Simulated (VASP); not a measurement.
# PtS2 in VASP: relaxation of the atoms with PBE+D3(BJ)

Aim: the relaxation of the atoms of PtS2 with PBE+D3(BJ).

All numbers are computed with VASP 6.6.1; they aren't measurements. Logs are shortened: lines on timing, memory, paths and dates and some standing lists are left out, and cuts for length are marked.

## 1. The cell of the first run

The cell holds a slab with vacuum, 6 atoms: a = 3.428 Å, b = 3.428 Å, c = 23.170 Å, α = 90.00°, β = 90.00°, γ = 120.00°.

## 2. Relaxation of the atoms, PBE+D3(BJ)

The input, INCAR:

```
SYSTEM = PtS2
ALGO = Normal
DIPOL = 0.5 0.5 0.393
EDIFF = 1E-7
EDIFFG = -0.003
ENCUT = 450
GGA = PE
GGA_COMPAT = .False.
IBRION = 2
IDIPOL = 3
ISIF = 2
ISMEAR = 0
IVDW = 12
LASPH = .True.
LCHARG = .False.
LDIPOL = .True.
LREAL = .False.
LWAVE = .False.
NELM = 120
NELMDL = -8
NELMIN = 4
NSW = 40
PREC = Accurate
SIGMA = 0.1
```

The input, KPOINTS:

```
k-points
0
Gamma
  12 12 1
  0 0 0
```

The input, POSCAR:

```
PtS2
1.0
    3.4282869062      0.0000000000      0.0000000000
   -1.7141434531      2.9689835522      0.0000000000
    0.0000000000      0.0000000000     23.1700237591
Pt S
2 4
Selective dynamics
Direct
    0.0000000000      0.0000000000      0.2553949017  F F T
    0.6666666667      1.3333333333      0.5305785591  F F T
    0.3333333333      0.6666666667      0.3165733430  F F T
    0.3333333333      0.6666666667      0.1942164603  F F F
    0.3333333333      0.6666666667      0.5917570004  F F T
    0.3333333333      0.6666666667      0.4694001177  F F T
```

Potentials or basis: VASP PAW PBE potentials, release 64 (Pt, S).

The run is started by

```console
$ cat potpaw_PBE.64/Pt/POTCAR potpaw_PBE.64/S/POTCAR > POTCAR
$ mpirun -np 1 vasp_std > vasp.out
```

OUTCAR:

```text
SYSTEM = PtS2
   EDIFF = 1E-7
   EDIFFG = -0.003
   ENCUT = 450
   GGA = PE
   IBRION = 2
   ISIF = 2
   ISMEAR = 0
   IVDW = 12
   LASPH = .True.
   LREAL = .False.
   NELM = 120
   NELMDL = -8
   NELMIN = 4
   NSW = 40
   PREC = Accurate
 IVDW          = 12

 ion  position               nearest neighbor table
   1  0.000  0.000  0.255-   3 2.43   3 2.43   3 2.43   4 2.43   4 2.43   4 2.43
   2  0.667  0.333  0.531-   5 2.43   5 2.43   5 2.43   6 2.43   6 2.43   6 2.43
   3  0.333  0.667  0.317-   1 2.43   1 2.43   1 2.43
   4  0.333  0.667  0.194-   1 2.43   1 2.43   1 2.43
   5  0.333  0.667  0.592-   2 2.43   2 2.43   2 2.43
   6  0.333  0.667  0.469-   2 2.43   2 2.43   2 2.43

  LATTYP: Found a hexagonal cell.
 ALAT       =     3.4282869062
 C/A-ratio  =     6.7584844539

  Lattice vectors:

 A1 = (   3.4282869062,   0.0000000000,   0.0000000000)
 A2 = (  -1.7141434531,   2.9689835522,   0.0000000000)
 A3 = (   0.0000000000,   0.0000000000,  23.1700237591)

Analysis of symmetry for initial positions (statically):
=====================================================================
 Subroutine PRICEL returns:
 Original cell was already a primitive cell.

 Routine SETGRP: Setting up the symmetry group for a
 hexagonal supercell.

 Subroutine GETGRP returns: Found 12 space group operations
 (whereof  6 operations were pure point group operations)
 out of a pool of 24 trial point group operations.

The static configuration has the point symmetry C_3v.
 The point group associated with its full space group is D_3d.

Analysis of symmetry for dynamics (positions and initial velocities):
=====================================================================
 Subroutine PRICEL returns:
 Original cell was already a primitive cell.

 Routine SETGRP: Setting up the symmetry group for a
 hexagonal supercell.

 Subroutine GETGRP returns: Found 12 space group operations
 (whereof  6 operations were pure point group operations)
 out of a pool of 24 trial point group operations.

The dynamic configuration has the point symmetry C_3v.
 The point group associated with its full space group is D_3d.

Analysis of constrained symmetry for selective dynamics:
=====================================================================
 Subroutine PRICEL returns:
 Original cell was already a primitive cell.

 Routine SETGRP: Setting up the symmetry group for a
 hexagonal supercell.

 Subroutine GETGRP returns: Found  6 space group operations
 (whereof  6 operations were pure point group operations)
 out of a pool of 24 trial point group operations.

[... 127 lines left out ...]
   GGA     = PE    functional components
   LHFCALC =     F    Hartree Fock is set to
   AEXX    =    0.0000 exact exchange contribution
   IVDW    =    12    specifies the selected vdW correction
   LEPSILON=     F    determine dielectric tensor
   LRPA    =     F    only Hartree local field effects (RPA)
 conjugate gradient relaxation of ions
 non-spin polarized calculation
 Gauss-broadening in eV      SIGMA  =   0.10
  energy-cutoff  :      450.00
  volume of cell :      235.84
 maximum number of plane-waves:      5148
 NGX is ok and might be reduce to    24
   NGX = 11   NGY = 11   NGZ = 81

--------------------------------------- Ionic step        1  -------------------------------------------

 number of electron      44.0000007 magnetization

 Free energy of the ion-electron system (eV)
  ---------------------------------------------------
  ext. energy  EPLUGINS =         0.00000000
  ---------------------------------------------------
  free energy    TOTEN  =       -27.34191582 eV

  energy without entropy =      -27.31901142  energy(sigma->0) =      -27.33046362

------------------------ aborting loop because EDIFF is reached ----------------------------------------

 Edisp (eV)   -1.91072

 E8    (eV) :    -0.7902
[... 117 lines left out ...]
  FREE ENERGIE OF THE ION-ELECTRON SYSTEM (eV)
  ---------------------------------------------------
  free  energy   TOTEN  =       -29.2777701236 eV

  energy  without entropy=      -29.2631418802  energy(sigma->0) =      -29.27045600

 vacuum level on the upper side and lower side of the slab       (xc-potential included)         0.083        -0.099

[... ionic steps 4 to 33 ...]

--------------------------------------- Ionic step       34  -------------------------------------------

 number of electron      44.0000008 magnetization

------------------------ aborting loop because EDIFF is reached ----------------------------------------
[... 77 lines left out ...]
  FREE ENERGIE OF THE ION-ELECTRON SYSTEM (eV)
  ---------------------------------------------------
  free  energy   TOTEN  =       -29.3662234763 eV

  energy  without entropy=      -29.3517079251  energy(sigma->0) =      -29.35896570

 dipolmoment           0.000000      0.000000     -0.000286 electrons x Angstroem

--------------------------------------- Ionic step       36  -------------------------------------------

 number of electron      44.0000008 magnetization

 dipolmoment           0.000000      0.000000      0.000026 electrons x Angstroem

 Free energy of the ion-electron system (eV)
  ---------------------------------------------------
  ext. energy  EPLUGINS =         0.00000000
  ---------------------------------------------------
  free energy    TOTEN  =       -27.34608188 eV

  energy without entropy =      -27.33154278  energy(sigma->0) =      -27.33881233

 E-fermi :   0.4051     XC(G=0):  -5.5812

 val. band max:        0.3977072050   @ k =   0.0833   0.0833   0.0000
 cond. band min:       0.4350180232   @ k =   0.0833  -0.0000   0.0000
 fundamental gap:      0.0373108182
 Fermi energy:         0.4050729351

 k-point     1 :       0.0000    0.0000    0.0000
  band No.  band energies     occupation
      1     -15.0204      2.00000
      2     -14.8170      2.00000
      3     -13.0580      2.00000
      4     -12.8057      2.00000
      5      -6.8382      2.00000
      6      -6.0983      2.00000
[... 540 lines left out ...]
     25       1.3418      0.00000
     26       2.0382      0.00000

------------------------ aborting loop because EDIFF is reached ----------------------------------------

 vacuum level on the upper side and lower side of the slab       (xc-potential included)        -0.020        -0.022

 Edisp (eV)   -2.02014

 E8    (eV) :    -0.8342

  FORCE on cell =-STRESS in cart. coord.  units (eV):
  Direction    XX          YY          ZZ          XY          YZ          ZX
  --------------------------------------------------------------------------------------
  -------------------------------------------------------------------------------------
  Total       0.48919     0.48919    -0.06625     0.00000     0.00000     0.00000
  in kB       3.32335     3.32335    -0.45008     0.00000     0.00000     0.00000
  external pressure =        2.07 kB  Pullay stress =        0.00 kB
[... 21 lines left out ...]
  FREE ENERGIE OF THE ION-ELECTRON SYSTEM (eV)
  ---------------------------------------------------
  free  energy   TOTEN  =       -29.3662246401 eV

  energy  without entropy=      -29.3516855403  energy(sigma->0) =      -29.35895509

 reached required accuracy - stopping structural energy minimisation

 vacuum level on the upper side and lower side of the slab         5.769         5.768
```

It took 73 min on 1 thread of Intel Xeon 8259CL, shared host; peak memory 0.36 GiB.

Results:

```
Free energy                : -29.3662 eV
Energy gained by relaxing  : 18.9 meV/atom
Ionic steps                : 36
Band gap on the k mesh     : zero (bands 22 and 23 overlap by 0.74 eV)
Dispersion energy per atom : -0.337 eV
```

The path:
| step | energy change (eV) | largest force on free atoms (eV/Å) | pressure (GPa) |
| --- | --- | --- | --- |
| 1 | 0.0000 | 0.3047 | -0.31 |
| 2 | -0.0091 | 0.2833 | -0.31 |
| 3 | -0.0251 | 0.1728 | -0.25 |
| 4 | -0.0252 | 0.1940 | -0.24 |
| 5 | -0.0292 | 0.1284 | -0.40 |
| 6 | -0.0330 | 0.2020 | -0.86 |
| 7 | -0.0370 | 0.1109 | -0.85 |
| 8 | -0.0381 | 0.1557 | -0.84 |
| 9 | -0.0435 | 0.1347 | -0.69 |
| 10 | -0.0509 | 0.2723 | -0.21 |
| 11 | -0.0530 | 0.2689 | -0.21 |
| 12 | -0.0589 | 0.2616 | -0.19 |
| 13 | -0.0689 | 0.2496 | -0.14 |
| 14 | -0.0813 | 0.2398 | -0.03 |
| 15 | -0.0768 | 0.3453 | 0.29 |
| 16 | -0.0839 | 0.2527 | 0.08 |
| 17 | -0.0942 | 0.2216 | 0.12 |
| 18 | -0.1029 | 0.2258 | 0.27 |
| 19 | -0.1107 | 0.1220 | 0.17 |
| 20 | -0.1110 | 0.1390 | 0.16 |
| 21 | -0.1132 | 0.0267 | 0.32 |
| 22 | -0.1132 | 0.0246 | 0.33 |
| 23 | -0.1133 | 0.0129 | 0.29 |
| 24 | -0.1133 | 0.0177 | 0.29 |
| 25 | -0.1134 | 0.0095 | 0.29 |
| 26 | -0.1134 | 0.0142 | 0.29 |
| 27 | -0.1134 | 0.0066 | 0.27 |
| 28 | -0.1134 | 0.0150 | 0.26 |
| 29 | -0.1134 | 0.0146 | 0.25 |
| 30 | -0.1135 | 0.0131 | 0.25 |
| 31 | -0.1135 | 0.0105 | 0.23 |
| 32 | -0.1136 | 0.0130 | 0.20 |
| 33 | -0.1136 | 0.0117 | 0.22 |
| 34 | -0.1136 | 0.0034 | 0.21 |
| 35 | -0.1136 | 0.0033 | 0.21 |
| 36 | -0.1136 | 0.0023 | 0.21 |

Final structure:
```
CELL_PARAMETERS angstrom
3.42829 0.00000 0.00000
-1.71414 2.96898 0.00000
0.00000 0.00000 23.17002
ATOMIC_POSITIONS crystal
Pt 0.00000 0.00000 0.25782
Pt 0.66667 0.33333 0.50265
S 0.33333 0.66667 0.31623
S 0.33333 0.66667 0.19422
S 0.33333 0.66667 0.56626
S 0.33333 0.66667 0.44423
```

Caveat: spin-orbit coupling is left out, which moves the levels of the heavy elements.

The gap in the log of VASP goes by the Fermi energy; the results here count the filled bands.